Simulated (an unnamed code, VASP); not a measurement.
**Cu4O in VASP and in the unnamed code**

File INCAR:

```
SYSTEM = Cu4O
PREC = Accurate
ENCUT = 600
EDIFF = 1E-6
ISMEAR = 0
SIGMA = 0.01
LREAL = .FALSE.
LASPH = .TRUE.
NELM = 100
ALGO = Normal
ISIF = 3
LWAVE = .FALSE.
LCHARG = .FALSE.
GGA = PE
IBRION = 2
NSW = 100
EDIFFG = -0.01
```

Contents of KPOINTS:

```
Automatic mesh
0
G
  8 8 8
  0 0 0
```

The input POSCAR:

```
Cu4O
1.0
    4.3618272167      0.0000000000      0.0000000000
    0.0000000000      4.3618272167      0.0000000000
    0.0000000000      0.0000000000      4.3618272167
Cu O
4 1
Direct
    0.5000000000      0.0000000000      0.0000000000
    0.0000000000      0.5000000000      0.0000000000
    0.0000000000      0.0000000000      0.5000000000
    0.0000000000      0.0000000000      0.0000000000
    0.5000000000      0.5000000000      0.5000000000
```

Input for the unnamed code:

```yaml
crystal:
  lattice:
    - [4.3618272167, 0.0, 0.0]
    - [0.0, 4.3618272167, 0.0]
    - [0.0, 0.0, 4.3618272167]
  atoms:
    - { symbol: Cu, position: [0.5, 0.0, 0.0] }
    - { symbol: Cu, position: [0.0, 0.5, 0.0] }
    - { symbol: Cu, position: [0.0, 0.0, 0.5] }
    - { symbol: Cu, position: [0.0, 0.0, 0.0] }
    - { symbol: O, position: [0.5, 0.5, 0.5] }
basis:
  ecutwfc: 420
kpoints:
  mp_grid: { grid: [8, 8, 8] }
hamiltonian:
  xc: pbe
scf:
  occupations: { method: gaussian, width: 0.01 }
output:
  forces: true
  stress: true
  eigenvalues: true
relax:
  adjacent_minimum: "off"
  f_tol: 0.01
  max_steps: 80
  cell: { stress_tol: 0.05 }
```

Alike in both runs: task relaxation of cell and atoms; functional PBE; k mesh 8 × 8 × 8; occupations gaussian, width 0.01 eV; no spin polarisation.

|  | VASP | unnamed code |
| --- | --- | --- |
| version | VASP 6.6.1 | unnamed code |
| potentials or method | VASP PAW PBE potentials, release 64 (Cu, O) | scalar-relativistic, plane waves, PAW |
| plane-wave cutoff (eV) | 600 | 420 |
| valence electrons in the cell | 50 | 82 |

The unnamed code gave:

- gap on the k mesh at the Fermi level, each at its own relaxed structure (eV): 0.10
- relaxed volume (Å³/atom): 16.60
- relaxed length of the cell vector where the two differ most in proportion (Å): 4.362

Which values does VASP return?

gap on the k mesh at the Fermi level, each at its own relaxed structure (eV): 0.10; relaxed volume (Å³/atom): 16.67; relaxed length of the cell vector where the two differ most in proportion (Å): 4.368.

VASP's potentials hold 50 valence electrons a cell and the unnamed code's 82, so a difference there can come from the potentials and not from the codes.

Run times:

- unnamed code: 10 s of wall time on 1 thread of an Intel Xeon 6975P-C (Granite Rapids), started by `dft run input.yaml --threads 1 --pin off --max-ram 2560MiB --backend cpu --events-out ev --progress --plain --runs-dir out`.

Each run was timed once on a host shared with other jobs, which can slow it. The unnamed code's time covers its whole relaxation, of 2 steps. The unnamed code was a development build.
